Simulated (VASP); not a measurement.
# MoSe2 (P6_3/mmc) in VASP: single point with PBE

Aim: the single point of MoSe2 with PBE.

All numbers are computed with VASP 6.6.1; they aren't measurements. Logs are shortened: lines on timing, memory, paths and dates and some standing lists are left out, and cuts for length are marked.

**1. The cell of the first run**

It takes space group P6_3/mmc (No. 194, hexagonal). Conventional cell: a = 3.305 Å, b = 3.305 Å, c = 13.088 Å, α = 90.00°, β = 90.00°, γ = 120.00°. Mo (site symmetry -6m2) has 6 Se at 2.53 Å and 6 Mo at 3.31 Å within 3.4 Å. Se (site symmetry 3m) has 3 Mo at 2.53 Å and 7 Se at 3.31 Å within 3.4 Å.

**2. Single point, PBE, non-collinear spin, zero start, spin-orbit coupling**

File INCAR:

```
SYSTEM = MoSe2
PREC = Accurate
ENCUT = 500
EDIFF = 1E-6
ISMEAR = -1
SIGMA = 0.02
LREAL = .False.
LASPH = .True.
NELM = 200
ALGO = Normal
ISIF = 2
LWAVE = .False.
LCHARG = .True.
LNONCOLLINEAR = .True.
MAGMOM = 0 0 0 0 0 0 0 0 0 0 0 0 0 0 0 0 0 0
LORBIT = 11
LSORBIT = .True.
GGA_COMPAT = .False.
LORBMOM = .True.
LMAXMIX = 4
GGA = PE
LVHAR = .True.
NBANDS = 68
```

File KPOINTS:

```
Automatic mesh
0
Gamma
  12 12 2
  0 0 0
```

File POSCAR:

```
MoSe2
1.0
    3.3053926960      0.0000000000      0.0000000000
   -1.6526963480      2.8625540442      0.0000000000
    0.0000000000      0.0000000000     13.0878340960
Mo Se
2 4
Direct
    0.3333333333      0.6666666667      0.2500000000
    0.6666666667      0.3333333333      0.7500000000
    0.6666666667      0.3333333333      0.3766313690
    0.6666666667      0.3333333333      0.1233686310
    0.3333333333      0.6666666667      0.8766313690
    0.3333333333      0.6666666667      0.6233686310
```

Potentials or basis: VASP PAW PBE potentials, release 64 (Mo_sv, Se).

Command:

```bash
> cat potpaw_PBE.64/Mo_sv/POTCAR potpaw_PBE.64/Se/POTCAR > POTCAR
> mpirun -np 1 vasp_ncl > vasp.out
```

OUTCAR:

```text
SYSTEM = MoSe2
   PREC = Accurate
   ENCUT = 500
   EDIFF = 1E-6
   ISMEAR = -1
   LREAL = .False.
   LASPH = .True.
   NELM = 200
   ISIF = 2
   LNONCOLLINEAR = .True.
   LORBIT = 11
   LSORBIT = .True.
   GGA = PE

 ion  position               nearest neighbor table
   1  0.333  0.667  0.250-   3 2.53   4 2.53   3 2.53   4 2.53   3 2.53   4 2.53
   2  0.667  0.333  0.750-   5 2.53   6 2.53   5 2.53   6 2.53   5 2.53   6 2.53
   3  0.667  0.333  0.377-   1 2.53   1 2.53   1 2.53
   4  0.667  0.333  0.123-   1 2.53   1 2.53   1 2.53
   5  0.333  0.667  0.877-   2 2.53   2 2.53   2 2.53
   6  0.333  0.667  0.623-   2 2.53   2 2.53   2 2.53

  LATTYP: Found a hexagonal cell.
 ALAT       =     3.3053926960
 C/A-ratio  =     3.9595398489

  Lattice vectors:

 A1 = (   3.3053926960,   0.0000000000,   0.0000000000)
 A2 = (  -1.6526963480,   2.8625540442,   0.0000000000)
 A3 = (   0.0000000000,   0.0000000000,  13.0878340960)

Analysis of symmetry for initial positions (statically):
=====================================================================
 Subroutine PRICEL returns:
 Original cell was already a primitive cell.

 Routine SETGRP: Setting up the symmetry group for a
 hexagonal supercell.

 Subroutine GETGRP returns: Found 24 space group operations
 (whereof 12 operations were pure point group operations)
 out of a pool of 24 trial point group operations.

The static configuration has the point symmetry D_3d.
 The point group associated with its full space group is D_6h.

Analysis of symmetry for dynamics (positions and initial velocities):
=====================================================================
 Subroutine PRICEL returns:
 Original cell was already a primitive cell.

 Routine SETGRP: Setting up the symmetry group for a
 hexagonal supercell.

 Subroutine GETGRP returns: Found 24 space group operations
 (whereof 12 operations were pure point group operations)
 out of a pool of 24 trial point group operations.

The dynamic configuration has the point symmetry D_3d.
 The point group associated with its full space group is D_6h.

Analysis of structural, dynamic, and magnetic symmetry:
=====================================================================
 Subroutine PRICEL returns:
 Original cell was already a primitive cell.

 Routine SETGRP: Setting up the symmetry group for a
 hexagonal supercell.

 Subroutine GETGRP returns: Found 24 space group operations
 (whereof 12 operations were pure point group operations)
 out of a pool of 24 trial point group operations.

The overall configuration has the point symmetry D_3d.
 The point group associated with its full space group is D_6h.

 Subroutine INISYM returns: Found 24 space group operations
 (whereof 12 operations are pure point group operations),
 and found     1 'primitive' translations

----------------------------------------------------------------------------------------

                                     Primitive cell

  volume of cell :     123.8353

  direct lattice vectors                    reciprocal lattice vectors
     3.305392696  0.000000000  0.000000000     0.302535914  0.174669191  0.000000000
    -1.652696348  2.862554044  0.000000000     0.000000000  0.349338383  0.000000000
     0.000000000  0.000000000 13.087834096     0.000000000  0.000000000  0.076406837

  length of vectors
     3.305392696  3.305392696 13.087834096     0.349338383  0.349338383  0.076406837

  position of ions in fractional coordinates (direct lattice)
     0.333333333  0.666666667  0.250000000
     0.666666667  0.333333333  0.750000000
     0.666666667  0.333333333  0.376631369
     0.666666667  0.333333333  0.123368631
     0.333333333  0.666666667  0.876631369
     0.333333333  0.666666667  0.623368631

  ion indices of the primitive-cell ions
[... 136 lines left out ...]
 Fermi energy:         6.6578193545

 k-point     1 :       0.0000    0.0000    0.0000
  band No.  band energies     occupation
      1     -55.0103      1.00000
      2     -55.0103      1.00000
      3     -55.0102      1.00000
      4     -55.0102      1.00000
      5     -30.6907      1.00000
      6     -30.6907      1.00000
[... 1597 lines left out ...]
     63       9.0354      0.00000
     64       9.0354      0.00000

 [... further k-points ...]

 [bands above 64 left out]

------------------------ aborting loop because EDIFF is reached ----------------------------------------

  FORCE on cell =-STRESS in cart. coord.  units (eV):
  Direction    XX          YY          ZZ          XY          YZ          ZX
  --------------------------------------------------------------------------------------
  -------------------------------------------------------------------------------------
  Total        1.8097746      1.8097746      3.0880967      0.0000000      0.0000000      0.0000000
  in kB       23.4148044     23.4148044     39.9536942      0.0000000      0.0000000      0.0000000
  external PRESSURE =      28.9277677 kB  Pullay stress =       0.0000000 kB

 VOLUME and BASIS-vectors are now :
 -----------------------------------------------------------------------------
  energy-cutoff  :      500.00
  volume of cell :      123.84
      direct lattice vectors                 reciprocal lattice vectors
     3.305392696  0.000000000  0.000000000     0.302535914  0.174669191  0.000000000
    -1.652696348  2.862554044  0.000000000     0.000000000  0.349338383  0.000000000
     0.000000000  0.000000000 13.087834096     0.000000000  0.000000000  0.076406837

 POSITION                                       TOTAL-FORCE (eV/Angst)
 -----------------------------------------------------------------------------------
     -0.00000      1.90837      3.27196         0.000000      0.000000     -0.000000
      1.65270      0.95418      9.81588        -0.000000      0.000000     -0.000000
      1.65270      0.95418      4.92929        -0.000000     -0.000000      0.237335
      1.65270      0.95418      1.61463        -0.000000      0.000000     -0.237335
     -0.00000      1.90837     11.47321        -0.000000     -0.000000      0.237335
     -0.00000      1.90837      8.15855        -0.000000      0.000000     -0.237335
 -----------------------------------------------------------------------------------
    total drift:                                0.000000     -0.000000     -0.000000

  FREE ENERGIE OF THE ION-ELECTRON SYSTEM (eV)
  ---------------------------------------------------
  free  energy   TOTEN  =       -40.1815288804 eV

  energy  without entropy=      -40.1815288804  energy(sigma->0) =      -40.18152888

 orbital moment (x)

 # of ion     p       d       tot
 ----------------------------------------
  1         0.000  -0.000  -0.000
  2         0.000   0.000   0.000
  3        -0.000  -0.000  -0.000
  4         0.000   0.000   0.000
  5         0.000   0.000   0.000
  6        -0.000  -0.000  -0.000
 ----------------------------------------
            0.000  -0.000  -0.000

 orbital moment (y)

 # of ion     p       d       tot
 ----------------------------------------
  1         0.000   0.000   0.000
  2         0.000   0.000   0.000
  3         0.000   0.000   0.000
  4        -0.000   0.000   0.000
  5        -0.000   0.000  -0.000
  6        -0.000   0.000   0.000
 ----------------------------------------
            0.000   0.000   0.000

 orbital moment (z)

 # of ion     p       d       tot
 ----------------------------------------
  1         0.000   0.000   0.000
  2         0.000   0.000   0.000
  3         0.000   0.000   0.000
  4         0.000  -0.000  -0.000
  5        -0.000  -0.000  -0.000
  6         0.000   0.000   0.000
 ----------------------------------------
           -0.000   0.000  -0.000

 Spin-Orbit-Coupling matrix elements

 Ion:    1  E_soc:     -0.1974711
 l=   1
     0.0000000    -0.0298572    -0.0298467
    -0.0298572     0.0000000    -0.0298572
    -0.0298467    -0.0298572     0.0000000
 l=   2
     0.0000000    -0.0005375     0.0000000    -0.0005375    -0.0028380
    -0.0005375     0.0000000    -0.0018502    -0.0004864    -0.0005375
     0.0000000    -0.0018502     0.0000000    -0.0018502     0.0000000
    -0.0005375    -0.0004864    -0.0018502     0.0000000    -0.0005375
    -0.0028380    -0.0005375     0.0000000    -0.0005375     0.0000000
 l=   3
     0.0000000     0.0000000     0.0000000     0.0000000     0.0000000     0.0000000     0.0000000
     0.0000000     0.0000000     0.0000000     0.0000000     0.0000000     0.0000000     0.0000000
     0.0000000     0.0000000     0.0000000     0.0000000     0.0000000     0.0000000     0.0000000
     0.0000000     0.0000000     0.0000000     0.0000000     0.0000000     0.0000000     0.0000000
[... 89 lines left out ...]
 l=   2
     0.0000000     0.0000008     0.0000000     0.0000008    -0.0000052
     0.0000008     0.0000000    -0.0000007     0.0000067     0.0000008
     0.0000000    -0.0000007     0.0000000    -0.0000007     0.0000000
     0.0000008     0.0000067    -0.0000007     0.0000000     0.0000008
    -0.0000052     0.0000008     0.0000000     0.0000008     0.0000000
 l=   3
     0.0000000     0.0000000     0.0000000     0.0000000     0.0000000     0.0000000     0.0000000
     0.0000000     0.0000000     0.0000000     0.0000000     0.0000000     0.0000000     0.0000000
     0.0000000     0.0000000     0.0000000     0.0000000     0.0000000     0.0000000     0.0000000
     0.0000000     0.0000000     0.0000000     0.0000000     0.0000000     0.0000000     0.0000000
     0.0000000     0.0000000     0.0000000     0.0000000     0.0000000     0.0000000     0.0000000
     0.0000000     0.0000000     0.0000000     0.0000000     0.0000000     0.0000000     0.0000000
     0.0000000     0.0000000     0.0000000     0.0000000     0.0000000     0.0000000     0.0000000

 total charge

# of ion       s       p       d       tot
------------------------------------------
    1        2.274   6.187   3.950  12.411
    2        2.274   6.187   3.950  12.411
    3        1.479   2.330   0.064   3.873
    4        1.479   2.330   0.064   3.873
    5        1.479   2.330   0.064   3.873
    6        1.479   2.330   0.064   3.873
--------------------------------------------------
tot         10.464  21.695   8.156  40.315

 magnetization (x)

# of ion       s       p       d       tot
------------------------------------------
    1        0.000   0.000  -0.000  -0.000
    2        0.000  -0.000  -0.000  -0.000
    3       -0.000  -0.000   0.000  -0.000
    4       -0.000   0.000  -0.000  -0.000
    5       -0.000   0.000  -0.000  -0.000
    6       -0.000  -0.000   0.000  -0.000
--------------------------------------------------
tot         -0.000  -0.000  -0.000  -0.000

 magnetization (y)

# of ion       s       p       d       tot
------------------------------------------
    1       -0.000   0.000   0.000  -0.000
    2       -0.000  -0.000  -0.000  -0.000
    3        0.000   0.000  -0.000  -0.000
    4        0.000   0.000   0.000   0.000
    5        0.000   0.000   0.000   0.000
    6        0.000  -0.000  -0.000  -0.000
--------------------------------------------------
tot         -0.000  -0.000  -0.000  -0.000

 magnetization (z)

# of ion       s       p       d       tot
------------------------------------------
    1        0.000   0.000   0.000   0.000
    2        0.000   0.000   0.000   0.000
    3        0.000   0.000   0.000   0.000
    4        0.000   0.000   0.000   0.000
    5        0.000   0.000   0.000   0.000
    6        0.000   0.000   0.000   0.000
--------------------------------------------------
tot          0.000   0.000   0.000   0.000
```

Run time: 9.2 min. Hardware: 1 thread of Oxide Virtual Turin-like, shared host; peak memory 0.65 GiB.

Results:

```
Free energy                                           : -40.1815 eV
Pressure                                              : 2.9 GPa
Largest force                                         : 0.237 eV/Å
Net moment                                            : 0.00 μB per cell
Valence electrons inside the program's atomic spheres : Mo 12.41; Se 3.87
```

Forces on the atoms (eV/Å):
```
Mo   0.000  0.000  0.000
Mo   0.000  0.000  0.000
Se   0.000  0.000  0.237
Se   0.000  0.000 -0.237
Se   0.000  0.000  0.237
Se   0.000  0.000 -0.237
```

Moments on the atoms (μB; x, y, z):
```
Mo  0.00 0.00 0.00
Mo  0.00 0.00 0.00
Se  0.00 0.00 0.00
Se  0.00 0.00 0.00
Se  0.00 0.00 0.00
Se  0.00 0.00 0.00
```

Caveat: this functional lacks dispersion, which binds layers or chains, so the pressure and a relaxed spacing across them are unreliable.
